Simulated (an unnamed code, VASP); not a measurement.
## C in VASP and in the unnamed code

The input INCAR:

```
SYSTEM = C
PREC = Accurate
ENCUT = 520
EDIFF = 1E-6
ISMEAR = -1
SIGMA = 0.05
LREAL = .FALSE.
LASPH = .TRUE.
NELM = 100
ALGO = Normal
ISIF = 2
LWAVE = .FALSE.
LCHARG = .TRUE.
GGA = RE
LELF = .TRUE.
LVHAR = .TRUE.
NBANDS = 36
```

File KPOINTS:

```
regular mesh
0
G
  12 12 3
  0 0 0
```

File POSCAR:

```
C
1.0
    2.5388031358      0.0000000000      0.0000000000
   -1.2694015679      2.1986680108      0.0000000000
    0.0000000000      0.0000000000     12.4375282125
C
12
Direct
    0.6666666667      0.3333333333      0.3541700000
    0.3333333333      0.6666666667      0.8541700000
    0.6666666667      0.3333333333      0.1458300000
    0.3333333333      0.6666666667      0.6458300000
    0.6666666667      0.3333333333      0.4791700000
    0.3333333333      0.6666666667      0.9791700000
    0.6666666667      0.3333333333      0.0208300000
    0.3333333333      0.6666666667      0.5208300000
    0.0000000000      0.0000000000      0.8125000000
    0.0000000000      0.0000000000      0.3125000000
    0.0000000000      0.0000000000      0.6875000000
    0.0000000000      0.0000000000      0.1875000000
```

input.yaml

```yaml
crystal:
  lattice:
    - [2.5388031358, 0.0, 0.0]
    - [-1.2694015679, 2.1986680108, 0.0]
    - [0.0, 0.0, 12.4375282125]
  atoms:
    - { symbol: C, position: [0.6666666667, 0.3333333333, 0.35417] }
    - { symbol: C, position: [0.3333333333, 0.6666666667, 0.85417] }
    - { symbol: C, position: [0.6666666667, 0.3333333333, 0.14583] }
    - { symbol: C, position: [0.3333333333, 0.6666666667, 0.64583] }
    - { symbol: C, position: [0.6666666667, 0.3333333333, 0.47917] }
    - { symbol: C, position: [0.3333333333, 0.6666666667, 0.97917] }
    - { symbol: C, position: [0.6666666667, 0.3333333333, 0.02083] }
    - { symbol: C, position: [0.3333333333, 0.6666666667, 0.52083] }
    - { symbol: C, position: [0.0, 0.0, 0.8125] }
    - { symbol: C, position: [0.0, 0.0, 0.3125] }
    - { symbol: C, position: [0.0, 0.0, 0.6875] }
    - { symbol: C, position: [0.0, 0.0, 0.1875] }
hamiltonian:
  xc: revpbe
  pseudopotentials: { kind: paw }
kpoints:
  mp_grid: { grid: [12, 12, 3] }
scf:
  occupations: { method: fermi_dirac, width: 0.05 }
output:
  forces: true
  stress: true
  eigenvalues: true
```

Alike in both runs: task single point; functional revPBE; k mesh 12 × 12 × 3; occupations fermi-dirac, width 0.05 eV; no spin polarisation.

|  | VASP | unnamed code |
| --- | --- | --- |
| version | VASP 6.6.1 | unnamed code |
| potentials or method | VASP PAW PBE potentials, release 64 (C) | unnamed-code PAW |
| plane-wave cutoff (eV) | 520 | 420 |
| valence electrons in the cell | 48 | 48 |

The unnamed code gave:

* gap on the k mesh at the Fermi level (eV): 4.33
* least direct gap on the mesh (eV): 5.26
* pressure (GPa): -1.8
* traceless stress, the component that is largest in VASP (GPa): 5.15
* rms of the force components (eV/Å): 0.145

Task: What did VASP give for the same quantities?

Result: gap on the k mesh at the Fermi level (eV): 4.32; least direct gap on the mesh (eV): 5.25; pressure (GPa): -1.3; traceless stress, the component that is largest in VASP (GPa): 5.15; rms of the force components (eV/Å): 0.146.

VASP's potentials were made for PBE, not for revPBE. Atom by atom the forces differ by 0.000 eV/Å (rms over components).

Noted on the unnamed code's run: odd divisions of the mesh miss points on the zone boundary, where band edges often lie, so the gap on the mesh can be too wide.

Cost of the runs:

- unnamed code: 2.6 s of wall time on 2 threads of an Arm Neoverse V1, started by `dft run input.yaml --threads 2 --pin off --max-ram 5120MiB --backend cpu --events-out ev --progress --plain --runs-dir out`.

Each run was timed once on a shared host, so it is rough. A run may also have computed things that aren't shown. The unnamed code was a development build. These times show the scale of the cost.
